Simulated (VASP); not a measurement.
# TiO (F-43m) in VASP: a series of runs, part 2 of 3

VASP 6.6.1.

## 3. Single point, r2SCAN, collinear spin

Input file POSCAR:

```
TiO
1.0
    0.0000000000      2.3051679792      2.3051679792
    2.3051679792      0.0000000000      2.3051679792
    2.3051679792      2.3051679792      0.0000000000
Ti O
1 1
Direct
    0.0000000000      0.0000000000      0.0000000000
    0.2500000000      0.2500000000      0.2500000000
```

Input file INCAR.step1:

```
PREC = Accurate
ENCUT = 520
ISMEAR = 0
SIGMA = 0.1
LREAL = False
LASPH = True
NELM = 150
ISPIN = 2
MAGMOM = 2.5 0
LMAXMIX = 4
NBANDS = 20
GGA = PE
ALGO = Normal
EDIFF = 1E-4
LWAVE = True
LCHARG = False
```

Input file INCAR.step2:

```
PREC = Accurate
ENCUT = 520
EDIFF = 1E-6
ISMEAR = 0
SIGMA = 0.1
LREAL = False
LASPH = True
NELM = 150
ALGO = Normal
ISIF = 2
LWAVE = False
LCHARG = True
ISPIN = 2
MAGMOM = 2.5 0
LORBIT = 11
LMAXMIX = 4
METAGGA = R2SCAN
LMIXTAU = True
LELF = True
LVHAR = True
NBANDS = 20
ISTART = 1
```

Input file KPOINTS:

```
Automatic mesh
0
Gamma
  16 16 16
```

Potentials or basis: VASP PAW PBE potentials, release 64 (Ti_sv, O).

Run with:

```console
> cat potpaw_PBE.64/Ti_sv/POTCAR potpaw_PBE.64/O/POTCAR > POTCAR
> cp INCAR.step1 INCAR
> mpirun -np 1 vasp_std > vasp.out
> cp INCAR.step2 INCAR
> mpirun -np 1 vasp_std > vasp.out
```

OUTCAR:

```text
PREC = Accurate
   ENCUT = 520
   EDIFF = 1E-6
   ISMEAR = 0
   LREAL = False
   LASPH = True
   NELM = 150
   ISIF = 2
   ISPIN = 2
   LORBIT = 11
   METAGGA = R2SCAN
   ISTART = 1

 ion  position               nearest neighbor table
   1  0.000  0.000  0.000-   2 2.00   2 2.00   2 2.00   2 2.00
   2  0.250  0.250  0.250-   1 2.00   1 2.00   1 2.00   1 2.00

  LATTYP: Found a face centered cubic cell.
 ALAT       =     4.6103359584

  Lattice vectors:

 A1 = (   0.0000000000,   2.3051679792,   2.3051679792)
 A2 = (   2.3051679792,   0.0000000000,   2.3051679792)
 A3 = (   2.3051679792,   2.3051679792,   0.0000000000)

Analysis of symmetry for initial positions (statically):
=====================================================================
 Subroutine PRICEL returns:
 Original cell was already a primitive cell.

 Routine SETGRP: Setting up the symmetry group for a
 face centered cubic supercell.

 Subroutine GETGRP returns: Found 24 space group operations
 (whereof 24 operations were pure point group operations)
 out of a pool of 48 trial point group operations.

The static configuration has the point symmetry T_d .

Analysis of symmetry for dynamics (positions and initial velocities):
=====================================================================
 Subroutine PRICEL returns:
 Original cell was already a primitive cell.

 Routine SETGRP: Setting up the symmetry group for a
 face centered cubic supercell.

 Subroutine GETGRP returns: Found 24 space group operations
 (whereof 24 operations were pure point group operations)
 out of a pool of 48 trial point group operations.

The dynamic configuration has the point symmetry T_d .

Analysis of structural, dynamic, and magnetic symmetry:
=====================================================================
 Subroutine PRICEL returns:
 Original cell was already a primitive cell.

 Routine SETGRP: Setting up the symmetry group for a
 face centered cubic supercell.
[... 147 lines left out ...]
  ext. energy  EPLUGINS =         0.00000000
  ---------------------------------------------------
  free energy    TOTEN  =       -23.64747930 eV

  energy without entropy =      -23.63809805  energy(sigma->0) =      -23.64278867

 E-fermi :   8.9174     XC(G=0): -12.1104

 val. band max:        8.9168544203   @ k =  -0.3125   0.1250   0.0000
 cond. band min:       8.9201415526   @ k =   0.5000   0.0000   0.0000
 fundamental gap:      0.0032871323
 Fermi energy:         8.9174250981

 spin component 1

 k-point     1 :       0.0000    0.0000    0.0000
  band No.  band energies     occupation
      1     -51.7648      1.00000
      2     -26.8777      1.00000
      3     -26.8777      1.00000
      4     -26.8777      1.00000
      5     -13.9324      1.00000
      6       1.1182      1.00000
[... 541 lines left out ...]
     19      28.0418      0.00000
     20      29.3205      0.00000

 [... further k-points ...]

 spin component 2

 k-point     1 :       0.0000    0.0000    0.0000
  band No.  band energies     occupation
      1     -51.3917      1.00000
      2     -26.5034      1.00000
      3     -26.5034      1.00000
      4     -26.5033      1.00000
      5     -13.9301      1.00000
      6       1.1647      1.00000
[... 541 lines left out ...]
     19      28.2027      0.00000
     20      29.4683      0.00000

 [... further k-points ...]

------------------------ aborting loop because EDIFF is reached ----------------------------------------

  FORCE on cell =-STRESS in cart. coord.  units (eV):
  Direction    XX          YY          ZZ          XY          YZ          ZX
  --------------------------------------------------------------------------------------
  -------------------------------------------------------------------------------------
  Total        0.1799127      0.1799127      0.1799127      0.0000000     -0.0000000      0.0000000
  in kB       11.7661567     11.7661567     11.7661567      0.0000000     -0.0000000      0.0000000
  external PRESSURE =      11.7661567 kB  Pullay stress =       0.0000000 kB

 VOLUME and BASIS-vectors are now :
 -----------------------------------------------------------------------------
  energy-cutoff  :      520.00
  volume of cell :       24.50
      direct lattice vectors                 reciprocal lattice vectors
     0.000000000  2.305167979  2.305167979    -0.216903933  0.216903933  0.216903933
     2.305167979  0.000000000  2.305167979     0.216903933 -0.216903933  0.216903933
     2.305167979  2.305167979  0.000000000     0.216903933  0.216903933 -0.216903933

 POSITION                                       TOTAL-FORCE (eV/Angst)
 -----------------------------------------------------------------------------------
      0.00000      0.00000      0.00000         0.000000      0.000000      0.000000
      1.15258      1.15258      1.15258        -0.000000     -0.000000     -0.000000
 -----------------------------------------------------------------------------------
    total drift:                                0.000000      0.000000      0.000000

  FREE ENERGIE OF THE ION-ELECTRON SYSTEM (eV)
  ---------------------------------------------------
  free  energy   TOTEN  =       -23.6474792965 eV

  energy  without entropy=      -23.6380980461  energy(sigma->0) =      -23.64278867

 total charge

# of ion       s       p       d       tot
------------------------------------------
    1        2.160   6.178   1.922  10.261
    2        1.574   3.528   0.000   5.102
--------------------------------------------------
tot          3.734   9.706   1.922  15.363

 magnetization (x)

# of ion       s       p       d       tot
------------------------------------------
    1        0.003   0.001   0.278   0.281
    2       -0.001  -0.009   0.000  -0.010
--------------------------------------------------
tot          0.002  -0.009   0.278   0.271
```

OUTCAR.step1:

```text
PREC = Accurate
   ENCUT = 520
   ISMEAR = 0
   LREAL = False
   LASPH = True
[... 1346 lines left out ...]
      0.00000      0.00000      0.00000         0.000000      0.000000     -0.000000
      1.15258      1.15258      1.15258        -0.000000     -0.000000      0.000000
 -----------------------------------------------------------------------------------
    total drift:                                0.000000      0.000000      0.000000

  FREE ENERGIE OF THE ION-ELECTRON SYSTEM (eV)
  ---------------------------------------------------
  free  energy   TOTEN  =       -17.1476528721 eV

  energy  without entropy=      -17.1358988845  energy(sigma->0) =      -17.14177588
```

Wall time 18 min (1 thread of Intel Xeon 8259CL, shared host); peak memory 0.21 GiB.

Results:

```
Free energy                                           : -23.6475 eV
Pressure                                              : 1.2 GPa
Net moment                                            : 0.31 μB per cell
Site moments                                          : Ti +0.28; O -0.01 μB
Valence electrons inside the program's atomic spheres : Ti 10.26; O 5.10
```

Levels at points of the mesh, in eV from the Fermi level:
Spin up:
| k point | band 5 | band 6 | band 7 | band 8 | band 9 | band 10 | band 11 | band 12 | band 13 | band 14 |
| --- | --- | --- | --- | --- | --- | --- | --- | --- | --- | --- |
| (0.00, 0.00, 0.00) | -22.85 | -7.80 | -7.80 | -7.80 | -1.29 | 0.33 | 0.33 | 3.23 | 3.23 | 3.23 |
| (0.50, 0.00, 0.00) | -22.27 | -8.22 | -7.38 | -7.38 | -0.13 | 0.60 | 0.60 | 2.30 | 2.30 | 4.92 |
| (0.50, 0.50, 0.00) | -22.09 | -8.75 | -6.77 | -6.77 | -1.85 | 0.46 | 1.19 | 1.78 | 1.78 | 6.74 |
Spin down:
```tsv
k point	band 5	band 6	band 7	band 8	band 9	band 10	band 11	band 12	band 13	band 14
(0.00, 0.00, 0.00)	-22.85	-7.75	-7.75	-7.75	-1.22	0.86	0.86	3.42	3.42	3.42
(0.50, 0.00, 0.00)	-22.26	-8.18	-7.33	-7.33	0.00	1.11	1.11	2.51	2.51	5.10
(0.50, 0.50, 0.00)	-22.08	-8.66	-6.75	-6.75	-1.75	0.86	1.75	2.02	2.02	6.88
```

Caveat: a moment this small can come from the mesh or the smearing; the PAW data sets were made with another functional, which shifts forces and pressure a little; semilocal functionals often make such compounds metallic where correlation or magnetic order opens a gap, which also shifts bond lengths.

## 4. Single point, r2SCAN, collinear spin

POSCAR is that of step 3.

Input file INCAR.step1:

```
PREC = Accurate
ENCUT = 520
ISMEAR = 0
SIGMA = 0.1
LREAL = F
LASPH = T
NELM = 150
ISPIN = 2
MAGMOM = 0.5 0
LMAXMIX = 4
NBANDS = 20
GGA = PE
ALGO = Normal
EDIFF = 1E-4
LWAVE = T
LCHARG = F
```

Input file INCAR.step2:

```
PREC = Accurate
ENCUT = 520
EDIFF = 1E-6
ISMEAR = 0
SIGMA = 0.1
LREAL = F
LASPH = T
NELM = 150
ALGO = Normal
ISIF = 2
LWAVE = F
LCHARG = T
ISPIN = 2
MAGMOM = 0.5 0
LORBIT = 11
LMAXMIX = 4
METAGGA = R2SCAN
LMIXTAU = T
LELF = T
LVHAR = T
NBANDS = 20
ISTART = 1
```

Input file KPOINTS:

```
regular mesh
0
Gamma
  16 16 16
```

Run with:

```console
> cat potpaw_PBE.64/Ti_sv/POTCAR potpaw_PBE.64/O/POTCAR > POTCAR
> cp INCAR.step1 INCAR
> mpirun -np 1 vasp_std > vasp.out
> cp INCAR.step2 INCAR
> mpirun -np 1 vasp_std > vasp.out
```

Run time: 24 min. Hardware: 1 thread of Intel Xeon 8259CL, shared host; peak memory 0.21 GiB.

The run converged. Its results:

```yaml
Free_energy: -23.6475 eV
Pressure: 1.2 GPa
Net_moment: -0.31 μB per cell
Site_moments: Ti -0.28; O +0.01 μB
Valence_electrons_inside_the_program's_atomic_spheres: Ti 10.26; O 5.10
```

Levels at points of the mesh, in eV from the Fermi level:
Spin up:
```
           k point  band 7  band 8  band 9  band 10  band 11  band 12
(0.00, 0.00, 0.00)   -7.75   -7.75   -1.22     0.86     0.86     3.42
(0.50, 0.00, 0.00)   -7.33   -7.33    0.00     1.11     1.11     2.51
(0.50, 0.50, 0.00)   -6.75   -6.75   -1.75     0.86     1.75     2.02
```
Spin down:
| k point | band 6 | band 7 | band 8 | band 9 | band 10 | band 11 | band 12 | band 13 |
| --- | --- | --- | --- | --- | --- | --- | --- | --- |
| (0.00, 0.00, 0.00) | -7.80 | -7.80 | -7.80 | -1.29 | 0.33 | 0.33 | 3.23 | 3.23 |
| (0.50, 0.00, 0.00) | -8.22 | -7.38 | -7.38 | -0.13 | 0.60 | 0.60 | 2.30 | 2.30 |
| (0.50, 0.50, 0.00) | -8.75 | -6.77 | -6.77 | -1.85 | 0.46 | 1.19 | 1.78 | 1.78 |

Caveat: a moment this small can come from the mesh or the smearing; the PAW data sets were made with another functional, which shifts forces and pressure a little; semilocal functionals often make such compounds metallic where correlation or magnetic order opens a gap, which also shifts bond lengths.

## 5. Relaxation of cell and atoms, r2SCAN

POSCAR is that of step 4.

Input file INCAR.step1:

```
SYSTEM = TiO
ALGO     = Normal         ! electronic algorithm
EDIFF    = 1E-4           ! SCF threshold, eV
ENCUT    = 600            ! plane-wave cutoff, eV
GGA      = PE             ! functional
ISMEAR   = 0              ! smearing method
LASPH    = .True.         ! aspherical terms in the spheres
LCHARG   = .False.        ! write CHGCAR
LREAL    = .False.        ! projectors in reciprocal space
LWAVE    = .True.         ! write WAVECAR
NELM     = 100            ! most SCF steps
PREC     = Accurate       ! precision mode
SIGMA    = 0.1            ! smearing width, eV
```

Input file INCAR.step2:

```
SYSTEM = TiO
ALGO     = Normal         ! electronic algorithm
EDIFF    = 1E-6           ! SCF threshold, eV
EDIFFG   = -0.01          ! ionic threshold
ENCUT    = 600            ! plane-wave cutoff, eV
IBRION   = 2              ! ionic algorithm
ISIF     = 3              ! what is computed and relaxed
ISMEAR   = 0              ! smearing method
ISTART   = 1            
LASPH    = .True.         ! aspherical terms in the spheres
LCHARG   = .False.        ! write CHGCAR
LMIXTAU  = .True.       
LREAL    = .False.        ! projectors in reciprocal space
LWAVE    = .False.        ! write WAVECAR
METAGGA  = R2SCAN         ! meta-GGA
NELM     = 100            ! most SCF steps
NSW      = 80             ! ionic steps
PREC     = Accurate       ! precision mode
SIGMA    = 0.1            ! smearing width, eV
```

Input file KPOINTS:

```
k-points
0
Gamma
  16 16 16
  0 0 0
```

Run with:

```console
> cat potpaw_PBE.64/Ti_sv/POTCAR potpaw_PBE.64/O/POTCAR > POTCAR
> cp INCAR.step1 INCAR
> mpirun -np 1 vasp_std > vasp.out
> cp INCAR.step2 INCAR
> mpirun -np 1 vasp_std > vasp.out
```

Run time: 28 min. Hardware: 1 thread of Intel Xeon 8259CL, shared host; peak memory 0.19 GiB.

It converged, with:

* Free energy: -23.6468 eV
* Relaxed volume: 12.30 Å³/atom
* Relaxed cell: a = 3.265 Å, b = 3.265 Å, c = 3.265 Å, α = 60.00°, β = 60.00°, γ = 60.00°
* Space group after relaxing (to 0.1 Å): F-43m (No. 216)
* Energy gained by relaxing: 0.1 meV/atom
* Ionic steps: 3
* Pressure after relaxing: 0.0 GPa
* Band gap on the k mesh: zero (bands 9 and 10 overlap by 0.58 eV)

The path:
```tsv
step	energy change (eV)	largest force (eV/Å)	pressure (GPa)	volume (Å³)
1	0.0000	0.0000	0.84	24.50
2	0.0000	0.0000	-0.87	24.73
3	-0.0003	0.0000	-0.03	24.61
```

Final structure:
```
Ti O
1.0
     0.00000    2.30859    2.30859
     2.30859    0.00000    2.30859
     2.30859    2.30859    0.00000
Ti O
1 1
Direct
  0.00000 0.00000 0.00000
  0.25000 0.25000 0.25000
```

Levels at points of the mesh, in eV from the Fermi level:
```csv
k point,band 5,band 6,band 7,band 8,band 9,band 10,band 11,band 12,band 13
"(0.00, 0.00, 0.00)",-22.86,-7.79,-7.79,-7.79,-1.30,0.53,0.53,3.23,3.23
"(0.50, 0.00, 0.00)",-22.29,-8.22,-7.38,-7.38,-0.13,0.78,0.78,2.32,2.32
"(0.50, 0.50, 0.00)",-22.11,-8.72,-6.79,-6.79,-1.85,0.60,1.40,1.81,1.81
```

Caveat: the PAW data sets were made with another functional, which shifts forces and pressure a little; semilocal functionals often make such compounds metallic where correlation or magnetic order opens a gap, which also shifts bond lengths.

(Part 2 of 3 ends here.)

The gap in the log of VASP goes by the Fermi energy; the results here count the filled bands.